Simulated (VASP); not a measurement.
# WSe2 in VASP: single point with r2SCAN

Aim: the single point of WSe2 with r2SCAN.

All numbers are computed with VASP 6.6.1; they aren't measurements. Logs are shortened: lines on timing, memory, paths and dates and some standing lists are left out, and cuts for length are marked.

**1. The cell of the first run**

The cell holds a sheet with vacuum, 3 atoms: a = 3.314 Å, b = 3.314 Å, c = 30.520 Å, α = 90.00°, β = 90.00°, γ = 120.00°.

**2. Single point, r2SCAN**

Input file POSCAR:

```
WSe2
1.0
    3.3135234450      0.0000000000      0.0000000000
   -1.6567617225      2.8695954794      0.0000000000
    0.0000000000      0.0000000000     30.5199999966
Se W
2 1
Direct
    0.6666666667      0.3333333333      0.2299758393
    0.6666666667      0.3333333333      0.3388315002
    0.3333333333      0.6666666667      0.2844036698
```

Input file INCAR.step1:

```
  PREC = Accurate
  ENCUT = 440
  ISMEAR = 0
  SIGMA = 0.03
  LREAL = False
  LASPH = True
  NELM = 120
  LDIPOL = True
  IDIPOL = 3
  DIPOL = 0.5 0.5 0.284
  NBANDS = 20
  GGA = PE
  ALGO = Normal
  EDIFF = 1E-5
  LWAVE = True
  LCHARG = False
  GGA_COMPAT = False
  NELMDL = -8
```

Input file INCAR.step2:

```
  PREC = Accurate
  ENCUT = 440
  EDIFF = 1E-6
  ISMEAR = 0
  SIGMA = 0.03
  LREAL = False
  LASPH = True
  NELM = 120
  ALGO = Normal
  ISIF = 2
  LWAVE = False
  LCHARG = True
  LDIPOL = True
  IDIPOL = 3
  DIPOL = 0.5 0.5 0.284
  METAGGA = R2SCAN
  LMIXTAU = True
  LELF = True
  LVHAR = True
  LVACPOTAV = True
  NBANDS = 20
  ISTART = 1
  GGA_COMPAT = False
```

Input file KPOINTS:

```
regular mesh
0
Gamma
  12 12 1
```

Potentials or basis: VASP PAW PBE potentials, release 64 (Se, W_sv).

Command:

```console
cat potpaw_PBE.64/Se/POTCAR potpaw_PBE.64/W_sv/POTCAR > POTCAR
cp INCAR.step1 INCAR
mpirun -np 1 vasp_std > vasp.out
cp INCAR.step2 INCAR
mpirun -np 1 vasp_std > vasp.out
```

OUTCAR:

```text
PREC = Accurate
   ENCUT = 440
   EDIFF = 1E-6
   ISMEAR = 0
   LREAL = False
   LASPH = True
   NELM = 120
   ISIF = 2
   METAGGA = R2SCAN
   ISTART = 1

 ion  position               nearest neighbor table
   1  0.667  0.333  0.230-   3 2.53   3 2.53   3 2.53
   2  0.667  0.333  0.339-   3 2.53   3 2.53   3 2.53
   3  0.333  0.667  0.284-   2 2.53   2 2.53   2 2.53   1 2.53   1 2.53   1 2.53

  LATTYP: Found a hexagonal cell.
 ALAT       =     3.3135234450
 C/A-ratio  =     9.2107391130

  Lattice vectors:

 A1 = (   3.3135234450,   0.0000000000,   0.0000000000)
 A2 = (  -1.6567617225,   2.8695954794,   0.0000000000)
 A3 = (   0.0000000000,   0.0000000000,  30.5199999966)

Analysis of symmetry for initial positions (statically):
=====================================================================
 Subroutine PRICEL returns:
 Original cell was already a primitive cell.

 Routine SETGRP: Setting up the symmetry group for a
 hexagonal supercell.

 Subroutine GETGRP returns: Found 12 space group operations
 (whereof  6 operations were pure point group operations)
 out of a pool of 24 trial point group operations.

The static configuration has the point symmetry C_3v.
 The point group associated with its full space group is D_3h.

Analysis of symmetry for dynamics (positions and initial velocities):
=====================================================================
 Subroutine PRICEL returns:
 Original cell was already a primitive cell.

 Routine SETGRP: Setting up the symmetry group for a
 hexagonal supercell.

 Subroutine GETGRP returns: Found 12 space group operations
 (whereof  6 operations were pure point group operations)
 out of a pool of 24 trial point group operations.

The dynamic configuration has the point symmetry C_3v.
 The point group associated with its full space group is D_3h.

 Subroutine INISYM returns: Found 12 space group operations
 (whereof  6 operations are pure point group operations),
 and found     1 'primitive' translations

----------------------------------------------------------------------------------------

                                     Primitive cell

  volume of cell :     290.1986

  direct lattice vectors                    reciprocal lattice vectors
     3.313523445  0.000000000  0.000000000     0.301793549  0.174240587  0.000000000
    -1.656761722  2.869595479  0.000000000     0.000000000  0.348481173  0.000000000
     0.000000000  0.000000000 30.519999997     0.000000000  0.000000000  0.032765400

  length of vectors
     3.313523445  3.313523445 30.519999997     0.348481173  0.348481173  0.032765400

  position of ions in fractional coordinates (direct lattice)
     0.666666667  0.333333333  0.229975839
     0.666666667  0.333333333  0.338831500
     0.333333333  0.666666667  0.284403670

  ion indices of the primitive-cell ions
   primitive index   ion index
                 1           1
                 2           2
                 3           3

----------------------------------------------------------------------------------------

 KPOINTS: regular mesh

Automatic generation of k-mesh.
 Grid dimensions read from file:
 generate k-points for:   12   12    1

 Generating k-lattice:

  Cartesian coordinates                     Fractional coordinates (reciprocal lattice)
     0.025149462  0.014520049  0.000000000     0.083333333  0.000000000  0.000000000
     0.000000000  0.029040098  0.000000000     0.000000000  0.083333333  0.000000000
     0.000000000  0.000000000  0.032765400     0.000000000  0.000000000  1.000000000

  Length of vectors
     0.029040098  0.029040098  0.032765400

  Shift w.r.t. Gamma in fractional coordinates (k-lattice)
     0.000000000  0.000000000  0.000000000

 Subroutine IBZKPT returns following result:
 ===========================================

 Found     19 irreducible k-points:

 Following reciprocal coordinates:
            Coordinates               Weight
  0.000000  0.000000  0.000000      1.000000
  0.083333 -0.000000  0.000000      6.000000
  0.166667  0.000000  0.000000      6.000000
  0.250000 -0.000000  0.000000      6.000000
  0.333333 -0.000000  0.000000      6.000000
  0.416667  0.000000  0.000000      6.000000
[... 11 lines left out ...]
  0.333333  0.250000  0.000000     12.000000
  0.333333  0.333333  0.000000      2.000000
   k-points           NKPTS =     19   k-points in BZ     NKDIM =     19   number of bands    NBANDS=     20
   number of dos      NEDOS =    301   number of ions     NIONS =      3
   total plane-waves  NPLWV = 120960
   dimension x,y,z NGX =    24 NGY =   24 NGZ =  210
   dimension x,y,z NGXF=    48 NGYF=   48 NGZF=  420
   ions per type =               2   1
   NGX,Y,Z   is equivalent  to a cutoff of  12.04, 12.04, 11.44 a.u.
   NGXF,Y,Z  is equivalent  to a cutoff of  24.08, 24.08, 22.88 a.u.
 SYSTEM =  unknown system
   PREC   = accura    normal or accurate (medium, high low for compatibility)
   ISTART =      1    job   : 0-new  1-cont  2-samecut
   ICHARG =      0    charge: 1-file 2-atom 10-const
   ISPIN  =      1    spin polarized calculation?
   LNONCOLLINEAR =      F non collinear calculations
   LSORBIT =      F    spin-orbit coupling
   LASPH  =      T    aspherical Exc in radial PAW
   ENCUT  =  440.0 eV  32.34 Ry    5.69 a.u.   5.67  5.67 52.20*2*pi/ulx,y,z
   NELM   =    120;   NELMIN=  2; NELMDL=  0     # of ELM steps
   EDIFF  = 0.1E-05   stopping-criterion for ELM
   LREAL  =      F    real-space projection
   EDIFFG = 0.1E-04   stopping-criterion for IOM
   NSW    =      0    number of steps for IOM
   IBRION =     -1    ionic relax: 0-MD 1-quasi-New 2-CG
   NFREE  =      0    steps in history (QN), initial steepest desc. (CG)
   ISIF   =      2    stress and relaxation
   ISYM   =      2    0-nonsym 1-usesym 2-fastsym
   POTIM  = 0.5000    time-step for ionic-motion
   TEBEG  =    0.0;   TEEND  =   0.0 temperature during run
   PSTRESS=    0.0 pullay stress
   NELECT =      26.0000    total number of electrons
   NUPDOWN=      -1.0000    fix difference up-down
   EMIN   =  10.00;   EMAX   =-10.00  energy-range for DOS
   EFERMI =   0.00;   METHOD = LEGACY
   ISMEAR =     0;   SIGMA  =   0.03  broadening in eV -4-tet -1-fermi 0-gaus
   EFERMI_NEDOS =   21; number of points for ismear=-14 and -15
   IALGO  =     38    algorithm
   IMIX   =      4    mixing-type and parameters
     AMIX     =   0.40;   BMIX     =  1.00
     AMIX_MAG =   1.60;   BMIX_MAG =  1.00
  volume/ion in A,a.u.               =      96.73       652.79
  Fermi-wavevector in a.u.,A,eV,Ry     =   0.732545  1.384309  7.301184  0.536622
  Thomas-Fermi vector in A             =   1.825034
   LORBIT       =      0    0 simple, 1 ext, 2 COOP (PROOUT), +10 PAW based schemes
   METAGGA = R2SCAN    functional components
   LHFCALC =     F    Hartree Fock is set to
   AEXX    =    0.0000 exact exchange contribution
   IVDW    =     0    specifies the selected vdW correction
   LEPSILON=     F    determine dielectric tensor
   LRPA    =     F    only Hartree local field effects (RPA)
 non-spin polarized calculation
 Gauss-broadening in eV      SIGMA  =   0.03
  energy-cutoff  :      440.00
  volume of cell :      290.20
 maximum number of plane-waves:      6123
 NGX is ok and might be reduce to    24

 dipolmoment           0.000000      0.000000     -0.000000 electrons x Angstroem

 number of electron      25.9999993 magnetization

 dipolmoment           0.000000      0.000000      0.000007 electrons x Angstroem

 Free energy of the ion-electron system (eV)
  ---------------------------------------------------
  ext. energy  EPLUGINS =         0.00000000
  ---------------------------------------------------
  free energy    TOTEN  =       -81.75010278 eV

  energy without entropy =      -81.75010278  energy(sigma->0) =      -81.75010278

 E-fermi :  -2.7679     XC(G=0):  -2.6569

 val. band max:       -3.0057484855   @ k =   0.3333   0.3333   0.0000
 cond. band min:      -1.3605105018   @ k =   0.3333   0.3333   0.0000
 fundamental gap:      1.6452379837
 Fermi energy:        -2.7678887819

 k-point     1 :       0.0000    0.0000    0.0000
  band No.  band energies     occupation
      1     -79.0092      2.00000
      2     -42.5874      2.00000
      3     -42.4844      2.00000
      4     -42.4844      2.00000
      5     -18.4056      2.00000
      6     -17.0392      2.00000
[... 12 lines left out ...]
     19       2.2939      0.00000
     20       2.3784      0.00000

 k-point     2 :       0.0833   -0.0000    0.0000
  band No.  band energies     occupation
      1     -79.0085      2.00000
      2     -42.5843      2.00000
      3     -42.5002      2.00000
      4     -42.4881      2.00000
      5     -18.2988      2.00000
      6     -16.9876      2.00000
[... 12 lines left out ...]
     19       2.4255      0.00000
     20       2.5475      0.00000

 k-point     3 :       0.1667    0.0000    0.0000
  band No.  band energies     occupation
      1     -79.0065      2.00000
      2     -42.5759      2.00000
      3     -42.5431      2.00000
      4     -42.4981      2.00000
      5     -17.9930      2.00000
      6     -16.8401      2.00000
[... 12 lines left out ...]
     19       2.8103      0.00000
     20       2.9644      0.00000

 k-point     4 :       0.2500   -0.0000    0.0000
  band No.  band energies     occupation
      1     -79.0038      2.00000
      2     -42.6011      2.00000
      3     -42.5645      2.00000
      4     -42.5119      2.00000
      5     -17.5343      2.00000
      6     -16.6215      2.00000
[... 314 lines left out ...]
 k-point    18 :       0.3333    0.2500    0.0000
  band No.  band energies     occupation
      1     -78.9975      2.00000
      2     -42.6758      2.00000
      3     -42.6059      2.00000
      4     -42.5373      2.00000
      5     -16.1727      2.00000
      6     -15.9782      2.00000
[... 12 lines left out ...]
     19       4.4877      0.00000
     20       6.0669      0.00000

 k-point    19 :       0.3333    0.3333    0.0000
  band No.  band energies     occupation
      1     -78.9972      2.00000
      2     -42.6579      2.00000
      3     -42.6333      2.00000
      4     -42.5357      2.00000
      5     -16.0841      2.00000
      6     -15.9327      2.00000
[... 12 lines left out ...]
     19       3.7627      0.00000
     20       6.3435      0.00000

------------------------ aborting loop because EDIFF is reached ----------------------------------------

  FORCE on cell =-STRESS in cart. coord.  units (eV):
  Direction    XX          YY          ZZ          XY          YZ          ZX
  --------------------------------------------------------------------------------------
  -------------------------------------------------------------------------------------
  Total        0.1343723      0.1343723      0.1353484      0.0000000      0.0000000      0.0000000
  in kB        0.7418652      0.7418652      0.7472543      0.0000000      0.0000000      0.0000000
  external PRESSURE =       0.7436616 kB  Pullay stress =       0.0000000 kB

 VOLUME and BASIS-vectors are now :
 -----------------------------------------------------------------------------
  energy-cutoff  :      440.00
  volume of cell :      290.20
      direct lattice vectors                 reciprocal lattice vectors
     3.313523445  0.000000000  0.000000000     0.301793549  0.174240587  0.000000000
    -1.656761722  2.869595479  0.000000000     0.000000000  0.348481173  0.000000000
     0.000000000  0.000000000 30.519999997     0.000000000  0.000000000  0.032765400

 POSITION                                       TOTAL-FORCE (eV/Angst)
 -----------------------------------------------------------------------------------
      1.65676      0.95653      7.01886         0.000000     -0.000000     -0.045949
      1.65676      0.95653     10.34114         0.000000     -0.000000      0.045949
     -0.00000      1.91306      8.68000        -0.000000      0.000000      0.000000
 -----------------------------------------------------------------------------------
    total drift:                                0.000001     -0.000000      0.000080

  FREE ENERGIE OF THE ION-ELECTRON SYSTEM (eV)
  ---------------------------------------------------
  free  energy   TOTEN  =       -81.7501027841 eV

  energy  without entropy=      -81.7501027841  energy(sigma->0) =      -81.75010278

 vacuum level on the upper side and lower side of the slab         2.323         2.323
```

Wall time 7.6 min (1 thread of Intel Xeon 8481C, shared host); peak memory 0.42 GiB.

Results:

```yaml
Free_energy: -81.7501 eV
Largest_force: 0.046 eV/Å
Band_gap_on_the_k_mesh: 1.65 eV
```

Forces in eV/Å, atoms in the order of the input:
```
Se   0.000  0.000 -0.046
Se   0.000  0.000  0.046
W    0.000  0.000  0.000
```

Levels at points of the mesh, in eV from the valence-band top:
| k point | band 11 | band 12 | band 13 | band 14 | band 15 | band 16 |
| --- | --- | --- | --- | --- | --- | --- |
| (0.00, 0.00, 0.00) | -1.38 | -1.38 | -0.26 | 3.09 | 3.09 | 3.27 |
| (0.50, 0.00, 0.00) | -2.23 | -1.10 | -1.03 | 2.50 | 2.91 | 4.07 |

Caveat: the PAW data sets were made with another functional, which shifts forces and pressure a little; spin-orbit coupling is left out, which moves the levels of the heavy elements.
